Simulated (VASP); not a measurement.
# MgCd2Te3 in VASP: notebook

Runs on MgCd2Te3. Level: PBE. Tasks: single point.

Program: VASP 6.6.1. These are calculated values, not measurements. Logs are shortened: lines on timing, memory, paths and dates and some standing lists are left out, and cuts for length are marked.

## Step 1: The cell of the first run

The structure is hexagonal, space group P6/mmm (No. 191). Conventional cell: a = 5.644 Å, b = 5.644 Å, c = 6.031 Å, α = 90.00°, β = 90.00°, γ = 120.00°. Within 4.0 Å of Mg (site symmetry 6/mmm) lie 8 Te at 3.02 to 3.26 Å. Within 4.0 Å of Cd (site symmetry -6m2) lie 5 Te at 3.02 to 3.26 Å and 3 Cd at 3.26 Å. Within 4.0 Å of Te (site symmetry -6m2) lie 2 Cd at 3.02 Å and 3 Te at 3.26 Å and 3 Mg at 3.26 Å. Within 4.0 Å of Te (site symmetry 6/mmm) lie 2 Mg at 3.02 Å and 6 Cd at 3.26 Å.

The cell was generated, and may not be a known phase.

## Step 2: Single point, PBE

INCAR reads:

```
SYSTEM = MgCd2Te3
  ALGO = Normal
  EDIFF = 1E-6
  ENCUT = 600
  GGA = PE
  GGA_COMPAT = .FALSE.
  ISIF = 2
  ISMEAR = 0
  LASPH = .TRUE.
  LCHARG = .FALSE.
  LREAL = .FALSE.
  LWAVE = .FALSE.
  NBANDS = 31
  NELM = 120
  PREC = Accurate
  SIGMA = 0.2
```

KPOINTS reads:

```
k-points
0
G
  3 3 3
  0 0 0
```

POSCAR reads:

```
MgCd2Te3
1.0
    5.6435825250      0.0000000027      0.0000000000
   -2.8217912648      4.8874858336      0.0000000000
    0.0000000000      0.0000000000      6.0311702834
Mg Cd Te
1 2 3
Direct
    0.0000000000      0.0000000000      0.0000000000
    0.3333333333      0.6666666667      0.5000000000
    0.6666666667      0.3333333333      0.5000000000
    0.3333333333      0.6666666667      0.0000000000
    0.6666666667      0.3333333333      0.0000000000
    0.0000000000      0.0000000000      0.5000000000
```

Potentials or basis: VASP PAW PBE potentials, release 64 (Mg, Cd, Te).

On the command line:

```sh
cat potpaw_PBE.64/Mg/POTCAR potpaw_PBE.64/Cd/POTCAR potpaw_PBE.64/Te/POTCAR > POTCAR
mpirun -np 1 vasp_std > vasp.out
```

OUTCAR:

```text
SYSTEM = MgCd2Te3
   EDIFF = 1E-6
   ENCUT = 600
   GGA = PE
   ISIF = 2
   ISMEAR = 0
   LASPH = .TRUE.
   LREAL = .FALSE.
   NELM = 120
   PREC = Accurate

 ion  position               nearest neighbor table
   1  0.000  0.000  0.000-   6 3.02   6 3.02   4 3.26   5 3.26   4 3.26   5 3.26   5 3.26   4 3.26

   2  0.333  0.667  0.500-   4 3.02   4 3.02   3 3.26   6 3.26   3 3.26   6 3.26   6 3.26   3 3.26

   3  0.667  0.333  0.500-   5 3.02   5 3.02   2 3.26   6 3.26   2 3.26   6 3.26   6 3.26   2 3.26

   4  0.333  0.667  0.000-   2 3.02   2 3.02   5 3.26   1 3.26   5 3.26   1 3.26   1 3.26   5 3.26

   5  0.667  0.333  0.000-   3 3.02   3 3.02   4 3.26   1 3.26   4 3.26   1 3.26   1 3.26   4 3.26

   6  0.000  0.000  0.500-   1 3.02   1 3.02   3 3.26   2 3.26   2 3.26   3 3.26   3 3.26   2 3.26

  LATTYP: Found a hexagonal cell.
 ALAT       =     5.6435825250
 C/A-ratio  =     1.0686776098

  Lattice vectors:

 A1 = (   5.6435825250,   0.0000000027,   0.0000000000)
 A2 = (  -2.8217912648,   4.8874858336,   0.0000000000)
 A3 = (   0.0000000000,   0.0000000000,   6.0311702834)

Analysis of symmetry for initial positions (statically):
=====================================================================
 Subroutine PRICEL returns:
 Original cell was already a primitive cell.

 Routine SETGRP: Setting up the symmetry group for a
 hexagonal supercell.

 Subroutine GETGRP returns: Found 24 space group operations
 (whereof 24 operations were pure point group operations)
 out of a pool of 24 trial point group operations.

The static configuration has the point symmetry D_6h.

Analysis of symmetry for dynamics (positions and initial velocities):
=====================================================================
 Subroutine PRICEL returns:
 Original cell was already a primitive cell.

 Routine SETGRP: Setting up the symmetry group for a
 hexagonal supercell.

 Subroutine GETGRP returns: Found 24 space group operations
 (whereof 24 operations were pure point group operations)
 out of a pool of 24 trial point group operations.

The dynamic configuration has the point symmetry D_6h.

 Subroutine INISYM returns: Found 24 space group operations
 (whereof 24 operations are pure point group operations),
 and found     1 'primitive' translations

----------------------------------------------------------------------------------------

                                     Primitive cell

  volume of cell :     166.3573

  direct lattice vectors                    reciprocal lattice vectors
     5.643582525  0.000000003  0.000000000     0.177192412  0.102302087  0.000000000
    -2.821791265  4.887485834  0.000000000    -0.000000000  0.204604174  0.000000000
     0.000000000  0.000000000  6.031170283     0.000000000  0.000000000  0.165805300

  length of vectors
     5.643582525  5.643582525  6.031170283     0.204604174  0.204604174  0.165805300

  position of ions in fractional coordinates (direct lattice)
     0.000000000  0.000000000  0.000000000
     0.333333333  0.666666667  0.500000000
     0.666666667  0.333333333  0.500000000
     0.333333333  0.666666667  0.000000000
     0.666666667  0.333333333  0.000000000
     0.000000000  0.000000000  0.500000000

  ion indices of the primitive-cell ions
   primitive index   ion index
                 1           1
                 2           2
                 3           3
                 4           4
                 5           5
                 6           6

----------------------------------------------------------------------------------------

 KPOINTS: k-points

Automatic generation of k-mesh.
 Grid dimensions read from file:
 generate k-points for:    3    3    3

 Generating k-lattice:

  Cartesian coordinates                     Fractional coordinates (reciprocal lattice)
     0.059064137  0.034100696  0.000000000     0.333333333  0.000000000  0.000000000
    -0.000000000  0.068201391  0.000000000     0.000000000  0.333333333  0.000000000
     0.000000000  0.000000000  0.055268433     0.000000000  0.000000000  0.333333333

  Length of vectors
     0.068201391  0.068201391  0.055268433

  Shift w.r.t. Gamma in fractional coordinates (k-lattice)
     0.000000000  0.000000000  0.000000000

 Subroutine IBZKPT returns following result:
 ===========================================

 Found      6 irreducible k-points:

 Following reciprocal coordinates:
            Coordinates               Weight
  0.000000  0.000000  0.000000      1.000000
  0.333333  0.000000  0.000000      6.000000
  0.333333  0.333333  0.000000      2.000000
  0.000000  0.000000  0.333333      2.000000
  0.333333  0.000000  0.333333     12.000000
  0.333333  0.333333  0.333333      4.000000
   k-points           NKPTS =      6   k-points in BZ     NKDIM =      6   number of bands    NBANDS=     31
   number of dos      NEDOS =    301   number of ions     NIONS =      6
   total plane-waves  NPLWV = 110592
   dimension x,y,z NGX =    48 NGY =   48 NGZ =   48
   dimension x,y,z NGXF=    96 NGYF=   96 NGZF=   96
   ions per type =               1   2   3
   NGX,Y,Z   is equivalent  to a cutoff of  14.14, 14.14, 13.23 a.u.
   NGXF,Y,Z  is equivalent  to a cutoff of  28.28, 28.28, 26.46 a.u.
 SYSTEM =  MgCd2Te3
   PREC   = accura    normal or accurate (medium, high low for compatibility)
   ISTART =      0    job   : 0-new  1-cont  2-samecut
   ICHARG =      2    charge: 1-file 2-atom 10-const
   ISPIN  =      1    spin polarized calculation?
   LNONCOLLINEAR =      F non collinear calculations
   LSORBIT =      F    spin-orbit coupling
   LASPH  =      T    aspherical Exc in radial PAW
   ENCUT  =  600.0 eV  44.10 Ry    6.64 a.u.  11.27 11.27 12.05*2*pi/ulx,y,z
   NELM   =    120;   NELMIN=  2; NELMDL= -5     # of ELM steps
   EDIFF  = 0.1E-05   stopping-criterion for ELM
   LREAL  =      F    real-space projection
   EDIFFG = 0.1E-04   stopping-criterion for IOM
   NSW    =      0    number of steps for IOM
   IBRION =     -1    ionic relax: 0-MD 1-quasi-New 2-CG
   NFREE  =      0    steps in history (QN), initial steepest desc. (CG)
   ISIF   =      2    stress and relaxation
   ISYM   =      2    0-nonsym 1-usesym 2-fastsym
   POTIM  = 0.5000    time-step for ionic-motion
   TEBEG  =    0.0;   TEEND  =   0.0 temperature during run
   PSTRESS=    0.0 pullay stress
   NELECT =      44.0000    total number of electrons
   NUPDOWN=      -1.0000    fix difference up-down
   EMIN   =  10.00;   EMAX   =-10.00  energy-range for DOS
   EFERMI =   0.00;   METHOD = LEGACY
   ISMEAR =     0;   SIGMA  =   0.20  broadening in eV -4-tet -1-fermi 0-gaus
   EFERMI_NEDOS =   21; number of points for ismear=-14 and -15
   IALGO  =     38    algorithm
   IMIX   =      4    mixing-type and parameters
     AMIX     =   0.40;   BMIX     =  1.00
     AMIX_MAG =   1.60;   BMIX_MAG =  1.00
  volume/ion in A,a.u.               =      27.73       187.11
  Fermi-wavevector in a.u.,A,eV,Ry     =   1.050860  1.985838 15.025019  1.104308
  Thomas-Fermi vector in A             =   2.185881
   LORBIT       =      0    0 simple, 1 ext, 2 COOP (PROOUT), +10 PAW based schemes
   GGA     = PE    functional components
   LHFCALC =     F    Hartree Fock is set to
   AEXX    =    0.0000 exact exchange contribution
   IVDW    =     0    specifies the selected vdW correction
   LEPSILON=     F    determine dielectric tensor
   LRPA    =     F    only Hartree local field effects (RPA)
 non-spin polarized calculation
 Gauss-broadening in eV      SIGMA  =   0.20
  energy-cutoff  :      600.00
  volume of cell :      166.36
 maximum number of plane-waves:      5574
 NGX is ok and might be reduce to    48
   NGX = 23   NGY = 23   NGZ = 25

 number of electron      44.0000004 magnetization

 Free energy of the ion-electron system (eV)
  ---------------------------------------------------
  ext. energy  EPLUGINS =         0.00000000
  ---------------------------------------------------
  free energy    TOTEN  =       -13.66132150 eV

  energy without entropy =      -13.54272441  energy(sigma->0) =      -13.60202296

 E-fermi :   5.0059     XC(G=0):  -9.5823

 val. band max:        4.9644142068   @ k =   0.3333   0.0000   0.3333
 cond. band min:       5.1044335620   @ k =   0.3333   0.0000   0.3333
 fundamental gap:      0.1400193551
 Fermi energy:         5.0059283699

 k-point     1 :       0.0000    0.0000    0.0000
  band No.  band energies     occupation
      1      -7.5833      2.00000
      2      -6.5305      2.00000
      3      -5.1768      2.00000
      4      -4.2057      2.00000
      5      -4.2057      2.00000
      6      -4.1758      2.00000
[... 23 lines left out ...]
     30      10.0247      0.00000
     31      10.0247      0.00000

 k-point     2 :       0.3333    0.0000    0.0000
  band No.  band energies     occupation
      1      -7.1356      2.00000
      2      -6.5197      2.00000
      3      -5.7323      2.00000
      4      -4.3510      2.00000
      5      -4.3459      2.00000
      6      -4.1721      2.00000
[... 23 lines left out ...]
     30      10.0760      0.00000
     31      10.2120      0.00000

 k-point     3 :       0.3333    0.3333    0.0000
  band No.  band energies     occupation
      1      -6.6185      2.00000
      2      -6.4183      2.00000
      3      -6.4183      2.00000
      4      -4.2502      2.00000
      5      -4.2397      2.00000
      6      -4.2397      2.00000
[... 23 lines left out ...]
     30      10.5327      0.00000
     31      10.5327      0.00000

 k-point     4 :       0.0000    0.0000    0.3333
  band No.  band energies     occupation
      1      -7.3717      2.00000
      2      -6.6684      2.00000
      3      -4.8674      2.00000
      4      -4.2052      2.00000
      5      -4.2052      2.00000
      6      -4.2016      2.00000
[... 23 lines left out ...]
     30      10.4287      0.00000
     31      11.1311      0.00000

 k-point     5 :       0.3333    0.0000    0.3333
  band No.  band energies     occupation
      1      -6.9455      2.00000
      2      -6.5741      2.00000
      3      -5.5299      2.00000
      4      -4.3770      2.00000
      5      -4.3507      2.00000
      6      -4.2227      2.00000
[... 23 lines left out ...]
     30       9.4177      0.00000
     31       9.9068      0.00000

 k-point     6 :       0.3333    0.3333    0.3333
  band No.  band energies     occupation
      1      -6.5894      2.00000
      2      -6.2645      2.00000
      3      -6.2645      2.00000
      4      -4.2847      2.00000
      5      -4.2847      2.00000
      6      -4.2470      2.00000
[... 23 lines left out ...]
     30      10.1007      0.00000
     31      10.1007      0.00000

------------------------ aborting loop because EDIFF is reached ----------------------------------------

  FORCE on cell =-STRESS in cart. coord.  units (eV):
  Direction    XX          YY          ZZ          XY          YZ          ZX
  --------------------------------------------------------------------------------------
  -------------------------------------------------------------------------------------
  Total       -0.0974386     -0.0974386     -0.4042705     -0.0000000      0.0000000      0.0000000
  in kB       -0.9384251     -0.9384251     -3.8935038     -0.0000000      0.0000000      0.0000000
  external PRESSURE =      -1.9234513 kB  Pullay stress =       0.0000000 kB

 VOLUME and BASIS-vectors are now :
 -----------------------------------------------------------------------------
  energy-cutoff  :      600.00
  volume of cell :      166.36
      direct lattice vectors                 reciprocal lattice vectors
     5.643582525  0.000000003  0.000000000     0.177192412  0.102302087  0.000000000
    -2.821791265  4.887485834  0.000000000    -0.000000000  0.204604174  0.000000000
     0.000000000  0.000000000  6.031170283     0.000000000  0.000000000  0.165805300

 POSITION                                       TOTAL-FORCE (eV/Angst)
 -----------------------------------------------------------------------------------
      0.00000      0.00000      0.00000         0.000000      0.000000     -0.000000
     -0.00000      3.25832      3.01559        -0.000000      0.000000     -0.000000
      2.82179      1.62916      3.01559         0.000000     -0.000000     -0.000000
     -0.00000      3.25832      0.00000        -0.000000      0.000000      0.000000
      2.82179      1.62916      0.00000         0.000000     -0.000000     -0.000000
      0.00000      0.00000      3.01559         0.000000      0.000000     -0.000000
 -----------------------------------------------------------------------------------
    total drift:                               -0.000000      0.000000     -0.000000

  FREE ENERGIE OF THE ION-ELECTRON SYSTEM (eV)
  ---------------------------------------------------
  free  energy   TOTEN  =       -13.6613215032 eV

  energy  without entropy=      -13.5427244107  energy(sigma->0) =      -13.60202296
```

Run time: 1.8 min. Hardware: 1 thread of Intel Xeon 8481C, shared host; peak memory 0.33 GiB.

Results:

```yaml
Free_energy: -13.6613 eV
Pressure: -0.2 GPa
Band_gap_on_the_k_mesh: zero (bands 22 and 23 overlap by 1.95 eV)
```

Stress tensor (GPa, compression positive):
```
-0.09  0.00  0.00
 0.00 -0.09  0.00
 0.00  0.00 -0.39
```

Caveat: the k points lie up to 0.43 Å⁻¹ apart, too coarse for converged energies and pressures of a metal; spin-orbit coupling is left out, which moves the levels of the heavy elements.

## Step 3: Single point, PBE

This run uses another cell than the first one, of 32.52 Å³/atom.

Edit INCAR of step 2 so:

```diff
@@ -9,4 +9,6 @@
   LASPH = .TRUE.
-  LCHARG = .FALSE.
+  LCHARG = .TRUE.
+  LELF = .TRUE.
   LREAL = .FALSE.
+  LVHAR = .TRUE.
   LWAVE = .FALSE.
```

KPOINTS is that of step 2.

POSCAR reads:

```
MgCd2Te3
1.0
    6.9782500469     -0.0000000033      0.0000000000
   -3.4891250206      6.0433418163      0.0000000000
    0.0000000000      0.0000000000      4.6271393520
Mg Cd Te
1 2 3
Direct
    0.0000000000      0.0000000000      0.5000000000
    0.3333333333      0.6666666667      0.4966893783
    0.6666666667      0.3333333333      0.5033106217
    0.5000000000      0.5000000000      0.0000000000
    0.5000000000      0.0000000000      0.0000000000
    0.0000000000      0.5000000000      0.0000000000
```

Potentials or basis: VASP PAW PBE potentials, release 64 (Mg, Cd, Te).

On the command line:

```sh
cat potpaw_PBE.64/Mg/POTCAR potpaw_PBE.64/Cd/POTCAR potpaw_PBE.64/Te/POTCAR > POTCAR
mpirun -np 1 vasp_std > vasp.out
```

Wall time 2.3 min (1 thread of Intel Xeon (Emerald Rapids), shared host); peak memory 0.38 GiB.

It converged, with:

```yaml
Free_energy: -11.2203 eV
Pressure: 0.5 GPa
Largest_force: 0.066 eV/Å
Band_gap_on_the_k_mesh: zero (bands 22 and 23 overlap by 0.88 eV)
```

Forces on the atoms (eV/Å):
```
Mg   0.000  0.000  0.000
Cd   0.000  0.000  0.066
Cd   0.000  0.000 -0.066
Te   0.000  0.000  0.000
Te   0.000  0.000  0.000
Te   0.000  0.000  0.000
```

Stress tensor (GPa, compression positive):
```
0.57 0.00 0.00
0.00 0.57 0.00
0.00 0.00 0.30
```

Levels at points of the mesh, in eV from the Fermi level:
```tsv
k point	band 19	band 20	band 21	band 22	band 23	band 24	band 25	band 26
(0.00, 0.00, 0.00)	-0.71	-0.57	-0.57	0.72	0.97	0.97	2.22	2.56
```

Caveat: the k points lie up to 0.45 Å⁻¹ apart, too coarse for converged energies and pressures of a metal; spin-orbit coupling is left out, which moves the levels of the heavy elements.

The gap in the log of VASP goes by the Fermi energy; the results here count the filled bands.